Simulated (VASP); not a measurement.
Here is a VASP 6.6.1 calculation.

Contents of INCAR:

```
SYSTEM = SnTe3
ALGO     = Normal         ! electronic algorithm
EDIFF    = 1E-7           ! SCF threshold, eV
ENCUT    = 520            ! plane-wave cutoff, eV
GGA      = PE             ! functional
ISIF     = 2              ! what is computed and relaxed
ISMEAR   = 0              ! smearing method
LASPH    = .True.         ! aspherical terms in the spheres
LCHARG   = .False.        ! write CHGCAR
LREAL    = .False.        ! projectors in reciprocal space
LWAVE    = .False.        ! write WAVECAR
NBANDS   = 24             ! bands
NELM     = 100            ! most SCF steps
PREC     = Accurate       ! precision mode
SIGMA    = 0.1            ! smearing width, eV
```

File KPOINTS:

```
k-points
0
Gamma
  6 6 4
  0 0 0
```

File POSCAR:

```
SnTe3
1.0
    5.0468918800      0.0000000000      0.0000000000
   -2.5234459400      4.3707365800      0.0000000000
    0.0000000000      0.0000000000      6.2077113600
Sn Te
1 3
Direct
    0.0000000000      0.0000000000      0.9638319500
    0.5382037000      0.0000000000      0.2691074400
    0.0000000000      0.5382037000      0.2691074400
    0.4617963000      0.4617963000      0.2691074400
```

Potentials or basis: VASP PAW PBE potentials, release 64 (Sn_d, Te).

Command:

```sh
$ cat potpaw_PBE.64/Sn_d/POTCAR potpaw_PBE.64/Te/POTCAR > POTCAR
$ mpirun -np 1 vasp_std > vasp.out
```

Q: Estimate the band gap on the k mesh.

A: Zero (bands 16 and 17 overlap by 2.39 eV).

Q: What does it give for the largest force?

A: 2.677 eV/Å.

Q: Estimate the pressure.

A: 33.4 GPa.

Stress tensor (GPa, compression positive):
```
49.62  0.00  0.00
 0.00 49.62  0.00
 0.00  0.00  1.07
```

Caveat: the stress differs along the axes, from 1 to 50 GPa; spin-orbit coupling is left out, which moves the levels of the heavy elements; forces of over 1 eV/Å act on the atoms, so gaps and moduli don't describe the material at rest.

The PBE single point behind this (4 atoms in its input) needed 1.9 min of wall time on one MPI rank of Intel Xeon 8259CL. The host was shared with other jobs, which can slow a run.
